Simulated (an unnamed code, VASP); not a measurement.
**GeAu2: VASP beside the unnamed code**

```
CELL_PARAMETERS angstrom
0.00000 3.92216 3.92216
3.92216 0.00000 3.92216
3.92216 3.92216 0.00000
ATOMIC_POSITIONS crystal
Ge 0.50000 0.50000 0.50000
Ge 0.75000 0.75000 0.75000
Au 0.12500 0.12500 0.12500
Au 0.62500 0.12500 0.12500
Au 0.12500 0.12500 0.62500
Au 0.12500 0.62500 0.12500
```

Alike in both runs: task relaxation of cell and atoms; functional PBE; k mesh 8 × 8 × 8; occupations gaussian, width 0.01 eV; no spin polarisation.

|  | VASP | unnamed code |
| --- | --- | --- |
| version | VASP 6.6.1 | unnamed code |
| potentials or method | VASP PAW PBE potentials, release 64 (Ge_d, Au) | scalar-relativistic, plane waves, PAW |
| plane-wave cutoff (eV) | 600 | 420 |
| valence electrons in the cell | 72 | 104 |

The unnamed code gave:

* gap on the k mesh at the Fermi level, each at its own relaxed structure (eV): 0.10
* relaxed volume (Å³/atom): 20.15
* relaxed length of the cell vector where the two differ most in proportion (Å): 5.550

What did VASP give for the same quantities?

gap on the k mesh at the Fermi level, each at its own relaxed structure (eV): 0.10; relaxed volume (Å³/atom): 20.14; relaxed length of the cell vector where the two differ most in proportion (Å): 5.549.

VASP's potentials hold 72 valence electrons a cell and the unnamed code's 104, so a difference there can come from the potentials and not from the codes.

Neither program's run includes spin-orbit coupling.

Cost of the runs:

- unnamed code: 43 s of wall time on 1 thread of an Intel Xeon Platinum 8375C (Ice Lake), started by `dft run input.yaml --threads 1 --pin off --max-ram 2560MiB --backend cpu --events-out ev --progress --plain --runs-dir out`.

Each time is that of a single run on a shared host, so it is rough. The unnamed code's time covers its whole relaxation, of 4 steps. The unnamed code was a development build.
